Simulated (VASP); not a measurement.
Runs of VASP 6.6.1 on Sc2Al. The structure is that of space group P6_3/mmc (No. 194), or close to it. The cells are those of the table. 

| cell | further INCAR settings | gap on the mesh (eV) | pressure (GPa) |
| --- | --- | --- | --- |
| a = 4.664, b = 4.664, c = 5.793 Å, angles 90.0, 90.0, 120.0°, 6 atoms | ALGO = Fast; EDIFF = 1e-06; NBANDS = 34 | none | (b) |
| a = 4.713, b = 4.713, c = 5.868 Å, angles 90.0, 90.0, 120.0°, 6 atoms | ALGO = Fast; EDIFF = 1e-07; NBANDS = 34 | none | (a) |
| a = 4.851, b = 4.851, c = 6.085 Å, angles 90.0, 90.0, 120.0°, 6 atoms | ALGO = Fast; EDIFF = 1e-07; NBANDS = 34 | none | 0.1 |
| a = 4.760, b = 4.760, c = 5.942 Å, angles 90.0, 90.0, 120.0°, 6 atoms | ALGO = Fast; EDIFF = 1e-06; NBANDS = 34 | none | 5.2 |
| a = 4.806, b = 4.806, c = 6.015 Å, angles 90.0, 90.0, 120.0°, 6 atoms | ALGO = Fast; EDIFF = 1e-07; NBANDS = 34 | none | 2.5 |

Alike in all rows: task single point; level PBEsol; potentials or basis VASP PAW PBE potentials, release 64 (Sc_sv, Al); no spin polarisation; k mesh 12 × 12 × 6; cutoff (eV) 520; smearing gaussian 0.1 eV.

Question: Fill in the values left out.

Answer: (a) 8.4; (b) 12.0.

Caveats: the PAW data sets were made with another functional, which shifts forces and pressure a little; the cell stands under pressure (at least some runs).

A gap of «none» marks levels without a gap at the run's occupations.

Cost: 5 timed runs behind this (PBEsol single point; inputs of 6 atoms) needed 9.5 to 14 min of wall time each (median 12 min), on one MPI rank of Intel Xeon Platinum 8175M (Skylake/Cascade Lake). Launch command: `mpirun -np 1 vasp_std > vasp.out`. The hosts were shared with other jobs.
